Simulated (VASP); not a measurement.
A run of VASP 6.6.1:

The input INCAR:

```
PREC = Accurate ; ENCUT = 520
EDIFF = 1E-7 ; ISMEAR = 0
SIGMA = 0.05 ; LREAL = False
LASPH = True ; NELM = 150
ALGO = Normal ; ISIF = 2
LWAVE = False ; LCHARG = True
ISPIN = 2 ; MAGMOM = 0.05 0.05 0 0
LORBIT = 11 ; LMAXMIX = 4
GGA = PE ; LELF = True
LVHAR = True ; NBANDS = 27
```

The input KPOINTS:

```
regular mesh
0
Gamma
  10 10 8
```

Contents of POSCAR:

```
NiSb
1.0
    3.9173823959      0.0000000000      0.0000000000
   -1.9586911980      3.3925526712      0.0000000000
    0.0000000000      0.0000000000      5.0981616244
Ni Sb
2 2
Direct
    0.0000000000      0.0000000000      0.0000000000
    0.0000000000      0.0000000000      0.5000000000
    0.3333333333      0.6666666667      0.2500000000
    0.6666666667      0.3333333333      0.7500000000
```

Potentials or basis: VASP PAW PBE potentials, release 64 (Ni, Sb).

Command:

```console
$ cat potpaw_PBE.64/Ni/POTCAR potpaw_PBE.64/Sb/POTCAR > POTCAR
$ mpirun -np 1 vasp_std > vasp.out
```

Hardware: 1 thread of Intel(R) Xeon(R) Platinum 8488C (Sapphire Rapids), on a shared host.

Problem. Estimate the wall time of this run.

Solution. Run time: 5.5 min on 1 thread of Intel(R) Xeon(R) Platinum 8488C (Sapphire Rapids), on a shared host, peak memory 0.34 GiB. Counts: scf iterations 18, k points 70.
